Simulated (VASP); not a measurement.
# Al6O (P6/mmm) in VASP: single point with PBE

Aim: the single point of Al6O with PBE.

Everything below comes from runs of VASP 6.6.1. Logs are shortened: lines on timing, memory, paths and dates and some standing lists are left out, and cuts for length are marked.

## 1. The cell of the first run

It takes space group P6/mmm (No. 191, hexagonal). Conventional cell: a = 5.521 Å, b = 5.521 Å, c = 4.286 Å, α = 90.00°, β = 90.00°, γ = 120.00°. Within 3.5 Å of Al (site symmetry mmm) lie 10 Al at 2.67 to 2.76 Å and 4 O at 3.49 Å. Al (site symmetry 6/mmm) has 2 O at 2.14 Å and 6 Al at 2.76 Å within 2.8 Å. Al (site symmetry -6m2) has 9 Al at 2.67 to 3.19 Å and 3 O at 3.19 Å within 3.5 Å. O (site symmetry 6/mmm) has 2 Al at 2.14 Å within 2.8 Å.

The cell was generated, and may not be a known phase.

## 2. Single point, PBE

Input file INCAR:

```
PREC = Accurate
ENCUT = 600
EDIFF = 1E-6
ISMEAR = 0
SIGMA = 0.2
LREAL = False
LASPH = True
NELM = 120
ALGO = Normal
ISIF = 2
LWAVE = False
LCHARG = False
GGA = PE
NBANDS = 21
GGA_COMPAT = False
```

Input file KPOINTS:

```
Automatic mesh
0
Gamma
  4 4 3
```

Input file POSCAR:

```
Al6O
1.0
    5.5214341447      0.0000000035      0.0000000000
   -2.7607170754      4.7817022329      0.0000000000
    0.0000000000      0.0000000000      4.2860675310
Al O
6 1
Direct
    0.5000000000      0.0000000000      0.0000000000
    0.0000000000      0.5000000000      0.0000000000
    0.5000000000      0.5000000000      0.0000000000
    0.0000000000      0.0000000000      0.0000000000
    0.3333333333      0.6666666667      0.5000000000
    0.6666666667      0.3333333333      0.5000000000
    0.0000000000      0.0000000000      0.5000000000
```

Potentials or basis: VASP PAW PBE potentials, release 64 (Al, O).

Command:

```console
> cat potpaw_PBE.64/Al/POTCAR potpaw_PBE.64/O/POTCAR > POTCAR
> mpirun -np 1 vasp_std > vasp.out
```

OUTCAR:

```text
PREC = Accurate
   ENCUT = 600
   EDIFF = 1E-6
   ISMEAR = 0
   LREAL = False
   LASPH = True
   NELM = 120
   ISIF = 2
   GGA = PE

 ion  position               nearest neighbor table
   1  0.500  0.000  0.000-   5 2.67   6 2.67   5 2.67   6 2.67   4 2.76   4 2.76   2 2.76   2 2.76
                             3 2.76   3 2.76
   2  0.000  0.500  0.000-   5 2.67   6 2.67   5 2.67   6 2.67   3 2.76   3 2.76   1 2.76   1 2.76
                             4 2.76   4 2.76
   3  0.500  0.500  0.000-   5 2.67   6 2.67   5 2.67   6 2.67   2 2.76   2 2.76   4 2.76   4 2.76
                             1 2.76   1 2.76
   4  0.000  0.000  0.000-   7 2.14   7 2.14   1 2.76   1 2.76   3 2.76   3 2.76   2 2.76   2 2.76

   5  0.333  0.667  0.500-   2 2.67   2 2.67   1 2.67   1 2.67   3 2.67   3 2.67   6 3.19   6 3.19
                             6 3.19
   6  0.667  0.333  0.500-   2 2.67   2 2.67   1 2.67   1 2.67   3 2.67   3 2.67   5 3.19   5 3.19
                             5 3.19
   7  0.000  0.000  0.500-   4 2.14   4 2.14

  LATTYP: Found a hexagonal cell.
 ALAT       =     5.5214341447
 C/A-ratio  =     0.7762598301

  Lattice vectors:

 A1 = (   5.5214341447,   0.0000000035,   0.0000000000)
 A2 = (  -2.7607170754,   4.7817022329,   0.0000000000)
 A3 = (   0.0000000000,   0.0000000000,   4.2860675310)

Analysis of symmetry for initial positions (statically):
=====================================================================
 Subroutine PRICEL returns:
 Original cell was already a primitive cell.

 Routine SETGRP: Setting up the symmetry group for a
 hexagonal supercell.

 Subroutine GETGRP returns: Found 24 space group operations
 (whereof 24 operations were pure point group operations)
 out of a pool of 24 trial point group operations.

The static configuration has the point symmetry D_6h.

Analysis of symmetry for dynamics (positions and initial velocities):
=====================================================================
 Subroutine PRICEL returns:
 Original cell was already a primitive cell.

 Routine SETGRP: Setting up the symmetry group for a
 hexagonal supercell.

 Subroutine GETGRP returns: Found 24 space group operations
 (whereof 24 operations were pure point group operations)
 out of a pool of 24 trial point group operations.

The dynamic configuration has the point symmetry D_6h.

 Subroutine INISYM returns: Found 24 space group operations
 (whereof 24 operations are pure point group operations),
 and found     1 'primitive' translations

----------------------------------------------------------------------------------------

                                     Primitive cell

  volume of cell :     113.1601

  direct lattice vectors                    reciprocal lattice vectors
     5.521434145  0.000000003  0.000000000     0.181112366  0.104565273  0.000000000
    -2.760717075  4.781702233  0.000000000    -0.000000000  0.209130546  0.000000000
     0.000000000  0.000000000  4.286067531     0.000000000  0.000000000  0.233314103

  length of vectors
     5.521434145  5.521434145  4.286067531     0.209130546  0.209130546  0.233314103

  position of ions in fractional coordinates (direct lattice)
     0.500000000  1.000000000  0.000000000
     0.000000000  0.500000000  0.000000000
     0.500000000  0.500000000  0.000000000
     0.000000000  0.000000000  0.000000000
     0.333333333  0.666666667  0.500000000
     0.666666667  0.333333333  0.500000000
     0.000000000  0.000000000  0.500000000

  ion indices of the primitive-cell ions
   primitive index   ion index
                 1           1
                 2           2
                 3           3
                 4           4
                 5           5
                 6           6
                 7           7

----------------------------------------------------------------------------------------

 KPOINTS: Automatic mesh

Automatic generation of k-mesh.
 Grid dimensions read from file:
 generate k-points for:    4    4    3

 Generating k-lattice:

  Cartesian coordinates                     Fractional coordinates (reciprocal lattice)
     0.045278091  0.026141318  0.000000000     0.250000000  0.000000000  0.000000000
    -0.000000000  0.052282637  0.000000000    -0.000000000  0.250000000  0.000000000
     0.000000000  0.000000000  0.077771368     0.000000000  0.000000000  0.333333333

  Length of vectors
     0.052282637  0.052282637  0.077771368

  Shift w.r.t. Gamma in fractional coordinates (k-lattice)
     0.000000000  0.000000000  0.000000000

 Subroutine IBZKPT returns following result:
 ===========================================

 Found      8 irreducible k-points:

 Following reciprocal coordinates:
            Coordinates               Weight
  0.000000  0.000000  0.000000      1.000000
  0.250000  0.000000  0.000000      6.000000
  0.500000  0.000000  0.000000      3.000000
  0.250000  0.250000  0.000000      6.000000
  0.000000  0.000000  0.333333      2.000000
  0.250000  0.000000  0.333333     12.000000
  0.500000  0.000000  0.333333      6.000000
  0.250000  0.250000  0.333333     12.000000
   k-points           NKPTS =      8   k-points in BZ     NKDIM =      8   number of bands    NBANDS=     21
   number of dos      NEDOS =    301   number of ions     NIONS =      7
   total plane-waves  NPLWV =  82944
   dimension x,y,z NGX =    48 NGY =   48 NGZ =   36
   dimension x,y,z NGXF=    96 NGYF=   96 NGZF=   72
   ions per type =               6   1
   NGX,Y,Z   is equivalent  to a cutoff of  14.45, 14.45, 13.96 a.u.
   NGXF,Y,Z  is equivalent  to a cutoff of  28.90, 28.90, 27.93 a.u.
 SYSTEM =  unknown system
   PREC   = accura    normal or accurate (medium, high low for compatibility)
   ISTART =      0    job   : 0-new  1-cont  2-samecut
   ICHARG =      2    charge: 1-file 2-atom 10-const
   ISPIN  =      1    spin polarized calculation?
   LNONCOLLINEAR =      F non collinear calculations
   LSORBIT =      F    spin-orbit coupling
   LASPH  =      T    aspherical Exc in radial PAW
   ENCUT  =  600.0 eV  44.10 Ry    6.64 a.u.  11.03 11.03  8.56*2*pi/ulx,y,z
   NELM   =    120;   NELMIN=  2; NELMDL= -5     # of ELM steps
   EDIFF  = 0.1E-05   stopping-criterion for ELM
   LREAL  =      F    real-space projection
   EDIFFG = 0.1E-04   stopping-criterion for IOM
   NSW    =      0    number of steps for IOM
   IBRION =     -1    ionic relax: 0-MD 1-quasi-New 2-CG
   NFREE  =      0    steps in history (QN), initial steepest desc. (CG)
   ISIF   =      2    stress and relaxation
   ISYM   =      2    0-nonsym 1-usesym 2-fastsym
   POTIM  = 0.5000    time-step for ionic-motion
   TEBEG  =    0.0;   TEEND  =   0.0 temperature during run
   PSTRESS=    0.0 pullay stress
   NELECT =      24.0000    total number of electrons
   NUPDOWN=      -1.0000    fix difference up-down
   EMIN   =  10.00;   EMAX   =-10.00  energy-range for DOS
   EFERMI =   0.00;   METHOD = LEGACY
   ISMEAR =     0;   SIGMA  =   0.20  broadening in eV -4-tet -1-fermi 0-gaus
   EFERMI_NEDOS =   21; number of points for ismear=-14 and -15
   IALGO  =     38    algorithm
   IMIX   =      4    mixing-type and parameters
     AMIX     =   0.40;   BMIX     =  1.00
     AMIX_MAG =   1.60;   BMIX_MAG =  1.00
  volume/ion in A,a.u.               =      16.17       109.09
  Fermi-wavevector in a.u.,A,eV,Ry     =   0.976294  1.844929 12.968401  0.953151
  Thomas-Fermi vector in A             =   2.106902
   LORBIT       =      0    0 simple, 1 ext, 2 COOP (PROOUT), +10 PAW based schemes
   GGA     = PE    functional components
   LHFCALC =     F    Hartree Fock is set to
   AEXX    =    0.0000 exact exchange contribution
   IVDW    =     0    specifies the selected vdW correction
   LEPSILON=     F    determine dielectric tensor
   LRPA    =     F    only Hartree local field effects (RPA)
 non-spin polarized calculation
 Gauss-broadening in eV      SIGMA  =   0.20
  energy-cutoff  :      600.00
  volume of cell :      113.16
 maximum number of plane-waves:      3784
 NGX is ok and might be reduce to    48

 number of electron      24.0000001 magnetization

 Free energy of the ion-electron system (eV)
  ---------------------------------------------------
  ext. energy  EPLUGINS =         0.00000000
  ---------------------------------------------------
  free energy    TOTEN  =       -28.14527876 eV

  energy without entropy =      -28.11748246  energy(sigma->0) =      -28.13138061

 E-fermi :   6.4854     XC(G=0):  -9.9793

 val. band max:        6.2199968788   @ k =   0.2500   0.0000   0.0000
 cond. band min:       6.6018336596   @ k =   0.2500   0.0000   0.0000
 fundamental gap:      0.3818367808
 Fermi energy:         6.4854107533

 k-point     1 :       0.0000    0.0000    0.0000
  band No.  band energies     occupation
      1     -10.1505      2.00000
      2      -3.4821      2.00000
      3       1.0558      2.00000
      4       2.2753      2.00000
      5       2.4491      2.00000
      6       2.4491      2.00000
[... 13 lines left out ...]
     20      11.7188      0.00000
     21      11.7188      0.00000

 k-point     2 :       0.2500    0.0000    0.0000
  band No.  band energies     occupation
      1     -10.1409      2.00000
      2      -3.2133      2.00000
      3      -0.4169      2.00000
      4       1.4127      2.00000
      5       1.9165      2.00000
      6       2.4365      2.00000
[... 13 lines left out ...]
     20      12.7845      0.00000
     21      12.7911      0.00000

 k-point     3 :       0.5000    0.0000    0.0000
  band No.  band energies     occupation
      1     -10.1313      2.00000
      2      -2.6943      2.00000
      3      -1.5901      2.00000
      4       1.0450      2.00000
      5       1.8331      2.00000
      6       2.6294      2.00000
[... 13 lines left out ...]
     20      11.2626      0.00000
     21      12.1874      0.00000

 k-point     4 :       0.2500    0.2500    0.0000
  band No.  band energies     occupation
      1     -10.1313      2.00000
      2      -2.6952      2.00000
      3      -1.5387      2.00000
      4       0.5175      2.00000
      5       2.6214      2.00000
      6       3.0368      2.00000
[... 13 lines left out ...]
     20      11.4028      0.00000
     21      11.6431      0.00000

 k-point     5 :       0.0000    0.0000    0.3333
  band No.  band energies     occupation
      1     -10.0807      2.00000
      2      -2.9796      2.00000
      3       0.0661      2.00000
      4       1.7535      2.00000
      5       2.4483      2.00000
      6       3.1494      2.00000
[... 13 lines left out ...]
     20      14.5137      0.00000
     21      14.5285      0.00000

 k-point     6 :       0.2500    0.0000    0.3333
  band No.  band energies     occupation
      1     -10.0744      2.00000
      2      -2.6406      2.00000
      3       0.0288      2.00000
      4       0.4992      2.00000
      5       1.7073      2.00000
      6       2.1901      2.00000
[... 13 lines left out ...]
     20      11.7607      0.00000
     21      13.5502      0.00000

 k-point     7 :       0.5000    0.0000    0.3333
  band No.  band energies     occupation
      1     -10.0681      2.00000
      2      -1.8953      2.00000
      3      -1.1874      2.00000
      4       0.8545      2.00000
      5       0.9897      2.00000
      6       1.8252      2.00000
[... 13 lines left out ...]
     20      11.5838      0.00000
     21      12.2530      0.00000

 k-point     8 :       0.2500    0.2500    0.3333
  band No.  band energies     occupation
      1     -10.0681      2.00000
      2      -1.9926      2.00000
      3      -0.7499      2.00000
      4      -0.0417      2.00000
      5       1.1291      2.00000
      6       2.0940      2.00000
[... 13 lines left out ...]
     20      11.9993      0.00000
     21      12.2873      0.00000

------------------------ aborting loop because EDIFF is reached ----------------------------------------

  FORCE on cell =-STRESS in cart. coord.  units (eV):
  Direction    XX          YY          ZZ          XY          YZ          ZX
  --------------------------------------------------------------------------------------
  -------------------------------------------------------------------------------------
  Total        0.2960468      0.2960468      0.0833015     -0.0000000     -0.0000000      0.0000000
  in kB        4.1915775      4.1915775      1.1794247     -0.0000000     -0.0000000      0.0000000
  external PRESSURE =       3.1875266 kB  Pullay stress =       0.0000000 kB

 VOLUME and BASIS-vectors are now :
 -----------------------------------------------------------------------------
  energy-cutoff  :      600.00
  volume of cell :      113.16
      direct lattice vectors                 reciprocal lattice vectors
     5.521434145  0.000000003  0.000000000     0.181112366  0.104565273  0.000000000
    -2.760717075  4.781702233  0.000000000    -0.000000000  0.209130546  0.000000000
     0.000000000  0.000000000  4.286067531     0.000000000  0.000000000  0.233314103

 POSITION                                       TOTAL-FORCE (eV/Angst)
 -----------------------------------------------------------------------------------
      2.76072      0.00000      0.00000        -0.000000     -0.000000      0.000000
     -1.38036      2.39085      0.00000        -0.000000     -0.000000      0.000000
      1.38036      2.39085      0.00000        -0.000000     -0.000000      0.000000
      0.00000      0.00000      0.00000        -0.000000     -0.000000      0.000000
     -0.00000      3.18780      2.14303         0.000000      0.000000      0.000000
      2.76072      1.59390      2.14303        -0.000000     -0.000000     -0.000000
      0.00000      0.00000      2.14303        -0.000000     -0.000000      0.000000
 -----------------------------------------------------------------------------------
    total drift:                                0.000000     -0.000000      0.000000

  FREE ENERGIE OF THE ION-ELECTRON SYSTEM (eV)
  ---------------------------------------------------
  free  energy   TOTEN  =       -28.1452787587 eV

  energy  without entropy=      -28.1174824575  energy(sigma->0) =      -28.13138061
```

Run time: 29 s. Hardware: 1 thread of Intel Xeon 8481C, shared host; peak memory 0.26 GiB.

What came out:

```
Free energy            : -28.1453 eV
Pressure               : 0.3 GPa
Band gap on the k mesh : zero (bands 12 and 13 overlap by 1.58 eV)
```

Caveat: the k points lie up to 0.49 Å⁻¹ apart, too coarse for converged energies and pressures of a metal.

The gap in the log of VASP goes by the Fermi energy; the results here count the filled bands.